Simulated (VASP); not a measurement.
Wanted: the native input for a VASP 6.6.1 run.

- Task: single point
- Functional: PBE
- Potentials or basis: VASP PAW PBE potentials, release 64 (Ga_d, Sb, H)
- Cutoff: 520 eV
- k mesh: 3 × 3 × 3
- Occupations: gaussian, width 0.1 eV
- Spin: no spin polarisation
- Dipole correction: no
- Further INCAR settings: LREAL = Auto; ALGO = Normal; EDIFF = 1e-06; NBANDS = 166

The structure of Ga16Sb16H (a cell with a defect) lies in POSCAR:

```
Ga16Sb16H
1.0
    6.2154872463     -6.2154872463     -6.2154872463
   -6.2154872463     -6.2154872463      6.2154872463
   -6.2154872463      6.2154872463     -6.2154872463
Ga Sb H
16 16 1
Direct
    0.2384571804      0.2386369244      0.4927755991
    0.2535151765      0.5012007219      0.2526262632
    0.2506621700      0.7502271046      0.0026858661
    0.0015880971      0.2520386666      0.7535950559
    0.2518603328      0.0017684302      0.7535921325
    0.0018588148      0.5011887440      0.4975500275
    0.0003446227      0.7514104502      0.2529510461
    0.7500618073      0.2508484328      0.0026928092
    1.0002576769      1.0004280312      0.9967889057
    0.7633873824      0.5011690815      0.7551902896
    0.7484400622      0.7486290915      0.5000884077
    0.5010297087      0.2536817051      0.2526248138
    0.7512355101      0.0005195387      0.2529519296
    0.5009978090      0.5011681473     -0.0098022098
    0.5009957506      0.7635753061      0.7552075001
    0.5010164722      0.0020419976      0.4975555935
   -0.0020107713      0.2513538360      0.5023265398
    0.0020086981      0.5011382352      0.2482711762
    0.0038948729      0.7543161247      0.0052577246
    0.7507839747      0.2480477058      0.7521478828
   -0.0000711522      0.0001073119      0.7472542902
    0.7542379813      0.5011827441      0.5014201876
    0.7482278500      0.7484027106      0.2479552238
    0.5009683842      0.2539155383      0.0006961426
    0.7541540426      0.0040825308      0.0052677901
    0.5009160327      0.5011058958      0.7119761584
    0.5009900356      0.7544221264      0.5014437344
    0.2478734099      0.2480360086      0.2483210908
    0.5009562500      0.0021646787      0.2482660377
    0.2537432844      0.5011403298      0.0006940440
    0.2478615498      0.7509592575      0.7521444198
    0.2511779008     -0.0018298538      0.5023228372
    0.5007690092      0.5009450550      0.5438221899
```

This cell differs from its parent crystal: with an interstitial atom, then relaxed in part.

One way to write it, as run:

INCAR

```
PREC = Accurate
ENCUT = 520
EDIFF = 1E-6
ISMEAR = 0
SIGMA = 0.1
LREAL = Auto
LASPH = T
NELM = 80
ALGO = Normal
ISIF = 2
LWAVE = F
LCHARG = F
GGA = PE
NBANDS = 166
KPAR = 8
```

KPOINTS

```
regular mesh
0
Gamma
  3 3 3
```

Potentials or basis: VASP PAW PBE potentials, release 64 (Ga_d, Sb, H).

Run with:

```bash
$ cat potpaw_PBE.64/Ga_d/POTCAR potpaw_PBE.64/Sb/POTCAR potpaw_PBE.64/H/POTCAR > POTCAR
$ mpirun -np 8 vasp_std > vasp.out
```

It gave:

```
Pressure               : 0.4 GPa
Largest force          : 0.063 eV/Å
Band gap on the k mesh : zero (an odd number of electrons rules out a gap without spin polarisation)
```

Caveat: the cell differs from its parent crystal (with an interstitial atom, then relaxed in part); spin-orbit coupling is left out, which moves the levels of the heavy elements; an odd number of electrons without spin polarisation forces a metal; a magnetic or distorted state may lie lower.

It took 17 min on 8 MPI ranks on Intel(R) Xeon(R) Platinum 8259CL CPU @ 2.50GHz (Skylake/Cascade Lake) (shared host), peak memory 1.9 GiB a rank.
